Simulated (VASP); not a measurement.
# Si16O (a cell with a defect) in VASP: single point with PBE

Aim: the single point of Si16O (a cell with a defect) with PBE.

All numbers are computed with VASP 6.6.1; they aren't measurements. Logs are shortened: lines on timing, memory, paths and dates and some standing lists are left out, and cuts for length are marked.

### Step 1. The cell of the first run

The cell holds a defect, 17 atoms: a = 7.679 Å, b = 7.679 Å, c = 7.679 Å, α = 60.00°, β = 60.00°, γ = 60.00°.

### Step 2. Single point, PBE, collinear spin, zero start

Input file INCAR:

```
ALGO     = Normal         # electronic algorithm
EDIFF    = 1E-6           # SCF threshold, eV
ENCUT    = 520            # plane-wave cutoff, eV
GGA      = PE             # functional
GGA_COMPAT= F            
ISIF     = 2              # what is computed and relaxed
ISMEAR   = 0              # smearing method
ISPIN    = 2              # spin polarisation
LASPH    = T              # aspherical terms in the spheres
LCHARG   = F              # write CHGCAR
LORBIT   = 11             # projections on sites
LREAL    = F              # projectors in reciprocal space
LWAVE    = F              # write WAVECAR
MAGMOM   = 0 0 0 0 0 0 0 0 0 0 0 0 0 0 0 0 0 # initial moments
NBANDS   = 53             # bands
NELM     = 200            # most SCF steps
PREC     = Accurate       # precision mode
SIGMA    = 0.02           # smearing width, eV
```

Input file KPOINTS:

```
k-points
0
Gamma
  2 2 2
```

Input file POSCAR:

```
Si16O
1.0
    0.0000000000      5.4300000000      5.4300000000
    5.4300000000      0.0000000000      5.4300000000
    5.4300000000      5.4300000000      0.0000000000
Si O
16 1
Direct
   -0.0185854512      0.0232640884      0.0002683241
    0.1243046961      0.1351814917      0.1195067219
    0.0116057090     -0.0025718232      0.4938303867
    0.1101726519      0.1411686004      0.6244437385
    0.0038181400      0.5099494475     -0.0121144567
    0.0831745856      0.6488274401      0.1412917127
    0.0439290055      0.5044965930      0.4999940147
    0.1823622468      0.6241734807      0.6134370166
    0.4987901473      0.0053188766     -0.0053595764
    0.6060853591      0.1430249540      0.1235431860
    0.4796053407      0.0217530387      0.4971821363
    0.6359403315      0.1182587477      0.6202462247
    0.4536911602      0.5162924494      0.0265589319
    0.6280530387      0.6305033149      0.1135206262
    0.5546037753      0.4910258748      0.4851251381
    0.5743616943      0.6545852670      0.6564430939
    0.8083730203      0.6095336096      0.6610662063
```

Potentials or basis: VASP PAW PBE potentials, release 64 (Si, O).

Started as:

```console
> cat potpaw_PBE.64/Si/POTCAR potpaw_PBE.64/O/POTCAR > POTCAR
> mpirun -np 1 vasp_std > vasp.out
```

OUTCAR:

```text
EDIFF = 1E-6
   ENCUT = 520
   GGA = PE
   ISIF = 2
   ISMEAR = 0
   ISPIN = 2
   LASPH = T
   LORBIT = 11
   LREAL = F
   NELM = 200
   PREC = Accurate

 ion  position               nearest neighbor table
   1  0.981  0.023  0.000-   2 2.35   6 2.35  10 2.35   4 2.36
   2  0.124  0.135  0.120-   9 2.35   1 2.35   3 2.35   5 2.35
   3  0.012  0.997  0.494-   4 2.35   2 2.35  12 2.36   8 2.36
   4  0.110  0.141  0.624-   7 2.31  11 2.32   3 2.35   1 2.36
   5  0.004  0.510  0.988-   6 2.35   2 2.35  14 2.36   8 2.38
   6  0.083  0.649  0.141-   7 2.31  13 2.32   5 2.35   1 2.35
   7  0.044  0.504  0.500-  17 1.66   4 2.31   6 2.31   8 2.33  16 2.94
   8  0.182  0.624  0.613-   7 2.33  15 2.34   3 2.36   5 2.38
   9  0.499  0.005  0.995-  10 2.35   2 2.35  12 2.35  14 2.35
  10  0.606  0.143  0.124-  11 2.34   9 2.35  13 2.35   1 2.35
  11  0.480  0.022  0.497-  16 2.32   4 2.32  10 2.34  12 2.37
  12  0.636  0.118  0.620-   9 2.35   3 2.36  15 2.36  11 2.37
  13  0.454  0.516  0.027-  16 2.32   6 2.32  10 2.35  14 2.38
  14  0.628  0.631  0.114-   9 2.35  15 2.36   5 2.36  13 2.38
  15  0.555  0.491  0.485-  16 2.32   8 2.34  14 2.36  12 2.36
  16  0.574  0.655  0.656-  17 1.67  11 2.32  15 2.32  13 2.32   7 2.94
  17  0.808  0.610  0.661-   7 1.66  16 1.67

  LATTYP: Found a face centered cubic cell.
 ALAT       =    10.8600000000

  Lattice vectors:

 A1 = (   0.0000000000,   5.4300000000,   5.4300000000)
 A2 = (   5.4300000000,   0.0000000000,   5.4300000000)
 A3 = (   5.4300000000,   5.4300000000,   0.0000000000)

Analysis of symmetry for initial positions (statically):
=====================================================================
 Subroutine PRICEL returns:
 Original cell was already a primitive cell.

 Routine SETGRP: Setting up the symmetry group for a
 face centered cubic supercell.

 Subroutine GETGRP returns: Found  1 space group operations
 (whereof  1 operations were pure point group operations)
 out of a pool of 48 trial point group operations.

The static configuration has the point symmetry C_1 .

Analysis of symmetry for dynamics (positions and initial velocities):
=====================================================================
 Subroutine PRICEL returns:
 Original cell was already a primitive cell.

 Routine SETGRP: Setting up the symmetry group for a
 face centered cubic supercell.

 Subroutine GETGRP returns: Found  1 space group operations
 (whereof  1 operations were pure point group operations)
 out of a pool of 48 trial point group operations.

The dynamic configuration has the point symmetry C_1 .

Analysis of structural, dynamic, and magnetic symmetry:
=====================================================================
 Subroutine PRICEL returns:
 Original cell was already a primitive cell.

 Routine SETGRP: Setting up the symmetry group for a
 face centered cubic supercell.

 Subroutine GETGRP returns: Found  1 space group operations
 (whereof  1 operations were pure point group operations)
 out of a pool of 48 trial point group operations.

The overall configuration has the point symmetry C_1 .

 Subroutine INISYM returns: Found  1 space group operations
 (whereof  1 operations are pure point group operations),
 and found     1 'primitive' translations

----------------------------------------------------------------------------------------

                                     Primitive cell

  volume of cell :     320.2060

  direct lattice vectors                    reciprocal lattice vectors
     0.000000000  5.430000000  5.430000000    -0.092081031  0.092081031  0.092081031
     5.430000000  0.000000000  5.430000000     0.092081031 -0.092081031  0.092081031
     5.430000000  5.430000000  0.000000000     0.092081031  0.092081031 -0.092081031

  length of vectors
     7.679179644  7.679179644  7.679179644     0.159489025  0.159489025  0.159489025

  position of ions in fractional coordinates (direct lattice)
     0.981414549  0.023264088  0.000268324
     0.124304696  0.135181492  0.119506722
     0.011605709  0.997428177  0.493830387
     0.110172652  0.141168600  0.624443738
     0.003818140  0.509949447  0.987885543
     0.083174586  0.648827440  0.141291713
[... 9 lines left out ...]
     0.574361694  0.654585267  0.656443094
     0.808373020  0.609533610  0.661066206

  ion indices of the primitive-cell ions
   primitive index   ion index
                 1           1
                 2           2
                 3           3
                 4           4
                 5           5
                 6           6
[... 9 lines left out ...]
                16          16
                17          17

----------------------------------------------------------------------------------------

[... 29 lines left out ...]
  0.000000  0.000000  0.500000      1.000000
  0.500000  0.500000  0.500000      1.000000
  0.500000  0.500000  0.000000      1.000000
  0.000000  0.500000  0.500000      1.000000
  0.500000  0.000000  0.500000      1.000000
   k-points           NKPTS =      8   k-points in BZ     NKDIM =      8   number of bands    NBANDS=     53
   number of dos      NEDOS =    301   number of ions     NIONS =     17
   total plane-waves  NPLWV = 216000
   dimension x,y,z NGX =    60 NGY =   60 NGZ =   60
   dimension x,y,z NGXF=   120 NGYF=  120 NGZF=  120
   ions per type =              16   1
   NGX,Y,Z   is equivalent  to a cutoff of  12.99, 12.99, 12.99 a.u.
   NGXF,Y,Z  is equivalent  to a cutoff of  25.98, 25.98, 25.98 a.u.
 SYSTEM =  unknown system
   PREC   = accura    normal or accurate (medium, high low for compatibility)
   ISTART =      0    job   : 0-new  1-cont  2-samecut
   ICHARG =      2    charge: 1-file 2-atom 10-const
   ISPIN  =      2    spin polarized calculation?
   LNONCOLLINEAR =      F non collinear calculations
   LSORBIT =      F    spin-orbit coupling
   LASPH  =      T    aspherical Exc in radial PAW
   ENCUT  =  520.0 eV  38.22 Ry    6.18 a.u.  14.28 14.28 14.28*2*pi/ulx,y,z
   NELM   =    200;   NELMIN=  2; NELMDL= -5     # of ELM steps
   EDIFF  = 0.1E-05   stopping-criterion for ELM
   LREAL  =      F    real-space projection
   EDIFFG = 0.1E-04   stopping-criterion for IOM
   NSW    =      0    number of steps for IOM
   IBRION =     -1    ionic relax: 0-MD 1-quasi-New 2-CG
   NFREE  =      0    steps in history (QN), initial steepest desc. (CG)
   ISIF   =      2    stress and relaxation
   ISYM   =      2    0-nonsym 1-usesym 2-fastsym
   POTIM  = 0.5000    time-step for ionic-motion
   TEBEG  =    0.0;   TEEND  =   0.0 temperature during run
   PSTRESS=    0.0 pullay stress
   NELECT =      70.0000    total number of electrons
   NUPDOWN=      -1.0000    fix difference up-down
   EMIN   =  10.00;   EMAX   =-10.00  energy-range for DOS
   EFERMI =   0.00;   METHOD = LEGACY
   ISMEAR =     0;   SIGMA  =   0.02  broadening in eV -4-tet -1-fermi 0-gaus
   EFERMI_NEDOS =   21; number of points for ismear=-14 and -15
   IALGO  =     38    algorithm
   IMIX   =      4    mixing-type and parameters
     AMIX     =   0.40;   BMIX     =  1.00
     AMIX_MAG =   1.60;   BMIX_MAG =  1.00
  volume/ion in A,a.u.               =      18.84       127.11
  Fermi-wavevector in a.u.,A,eV,Ry     =   0.986199  1.863645 13.232857  0.972588
  Thomas-Fermi vector in A             =   2.117562
   LORBIT       =     11    0 simple, 1 ext, 2 COOP (PROOUT), +10 PAW based schemes
   GGA     = PE    functional components
   LHFCALC =     F    Hartree Fock is set to
   AEXX    =    0.0000 exact exchange contribution
   IVDW    =     0    specifies the selected vdW correction
   LEPSILON=     F    determine dielectric tensor
   LRPA    =     F    only Hartree local field effects (RPA)
 spin polarized calculation
 Gauss-broadening in eV      SIGMA  =   0.02
  energy-cutoff  :      520.00
  volume of cell :      320.21
 maximum number of plane-waves:      8646
 NGX is ok and might be reduce to    60

 number of electron      70.0000000 magnetization      -0.0000000

 number of electron      70.0000000 magnetization       0.0000000

 Free energy of the ion-electron system (eV)
  ---------------------------------------------------
  ext. energy  EPLUGINS =         0.00000000
  ---------------------------------------------------
  free energy    TOTEN  =       -92.68345383 eV

  energy without entropy =      -92.68345383  energy(sigma->0) =      -92.68345383

 E-fermi :   5.9788     XC(G=0):  -9.5316

 val. band max:        5.8803318905   @ k =   0.0000   0.0000   0.0000
 cond. band min:       6.3722222055   @ k =   0.0000   0.0000   0.0000
 fundamental gap:      0.4918903150
 Fermi energy:         5.9787857466

 spin component 1

 k-point     1 :       0.0000    0.0000    0.0000
  band No.  band energies     occupation
      1     -14.4359      1.00000
      2      -5.8119      1.00000
      3      -4.3838      1.00000
      4      -3.6901      1.00000
      5      -3.6658      1.00000
      6      -3.3252      1.00000
[... 389 lines left out ...]
     46      10.2605      0.00000
     47      10.4497      0.00000
 Fermi energy:         5.9787857466

 spin component 2

 k-point     1 :       0.0000    0.0000    0.0000
  band No.  band energies     occupation
      1     -14.4359      1.00000
      2      -5.8119      1.00000
      3      -4.3838      1.00000
      4      -3.6901      1.00000
      5      -3.6658      1.00000
      6      -3.3252      1.00000
[... 389 lines left out ...]
     46      10.2605      0.00000
     47      10.4497      0.00000
 [bands above 47 left out]

------------------------ aborting loop because EDIFF is reached ----------------------------------------

  FORCE on cell =-STRESS in cart. coord.  units (eV):
  Direction    XX          YY          ZZ          XY          YZ          ZX
  --------------------------------------------------------------------------------------
  -------------------------------------------------------------------------------------
  Total        8.4257862      8.7117514      9.0678020     -3.0277756      1.8947045     -2.7220267
  in kB       42.1591195     43.5899700     45.3714988    -15.1497260      9.4803109    -13.6198861
  external PRESSURE =      43.7068628 kB  Pullay stress =       0.0000000 kB

 VOLUME and BASIS-vectors are now :
 -----------------------------------------------------------------------------
  energy-cutoff  :      520.00
  volume of cell :      320.21
      direct lattice vectors                 reciprocal lattice vectors
     0.000000000  5.430000000  5.430000000    -0.092081031  0.092081031  0.092081031
     5.430000000  0.000000000  5.430000000     0.092081031 -0.092081031  0.092081031
     5.430000000  5.430000000  0.000000000     0.092081031  0.092081031 -0.092081031

 POSITION                                       TOTAL-FORCE (eV/Angst)
 -----------------------------------------------------------------------------------
      0.12778      5.33054      5.45540         0.000226     -0.003764      0.003725
      1.38296      1.32390      1.40901         0.000099     -0.002066      0.002759
      8.09753      2.74452      5.47905        -0.000948      0.000587      0.002746
      4.15728      3.98897      1.36478        -0.007528      0.003041      0.008765
      8.13324      5.38495      2.78976         0.002184     -0.002869      0.000521
      4.29035      1.21885      3.97477         0.005203     -0.000245     -0.001757
[... 9 lines left out ...]
      7.11888      6.68327      6.67318         0.019412     -0.036453     -0.036222
      6.89936      7.97906      7.69923         0.022538      0.026799     -0.012394
 -----------------------------------------------------------------------------------
    total drift:                               -0.001188     -0.001066     -0.000391

  FREE ENERGIE OF THE ION-ELECTRON SYSTEM (eV)
  ---------------------------------------------------
  free  energy   TOTEN  =       -92.6834538340 eV

  energy  without entropy=      -92.6834538340  energy(sigma->0) =      -92.68345383

 total charge

# of ion       s       p       d       tot
------------------------------------------
    1        0.739   0.952   0.000   1.691
    2        0.738   0.960   0.000   1.699
    3        0.741   0.949   0.000   1.690
    4        0.744   0.979   0.000   1.723
    5        0.743   0.940   0.000   1.683
    6        0.744   0.975   0.000   1.719
[... 9 lines left out ...]
   16        0.743   0.946   0.000   1.688
   17        1.576   3.599   0.000   5.175
--------------------------------------------------
tot         13.461  18.896   0.000  32.357

 magnetization (x)

# of ion       s       p       d       tot
------------------------------------------
    1       -0.000  -0.000   0.000  -0.000
    2       -0.000  -0.000   0.000  -0.000
    3        0.000   0.000   0.000   0.000
    4        0.000  -0.000   0.000  -0.000
    5        0.000   0.000   0.000   0.000
    6       -0.000   0.000   0.000  -0.000
[... 9 lines left out ...]
   16        0.000  -0.000   0.000  -0.000
   17        0.000   0.000   0.000   0.000
--------------------------------------------------
tot         -0.000  -0.000   0.000  -0.000
```

It took 12 min on 1 thread of Oxide Virtual Turin-like, shared host; peak memory 0.71 GiB.

What came out:

| Item | Value |
| --- | --- |
| Free energy | -92.6835 eV |
| Pressure | 4.4 GPa |
| Largest force | 0.060 eV/Å |
| Band gap on the k mesh | 0.49 eV |
| Net moment | 0.00 μB per cell |
| Valence electrons inside the program's atomic spheres | Si 1.69, 1.70, 1.72, 1.68, 1.71 (each value once); O 5.17 |

Forces on the atoms (eV/Å):
```
Si   0.000 -0.004  0.004
Si   0.000 -0.002  0.003
Si  -0.001  0.001  0.003
Si  -0.008  0.003  0.009
Si   0.002 -0.003  0.001
Si   0.005  0.000 -0.002
Si  -0.046  0.024  0.029
Si  -0.001 -0.005 -0.003
Si   0.001 -0.001  0.000
Si   0.003 -0.003  0.004
Si  -0.008  0.006  0.001
Si   0.000  0.002  0.002
Si   0.004 -0.005  0.000
Si   0.001 -0.001  0.000
Si   0.007 -0.002 -0.002
Si   0.019 -0.036 -0.036
O    0.023  0.027 -0.012
```

Caveat: the k points lie up to 0.50 Å⁻¹ apart.
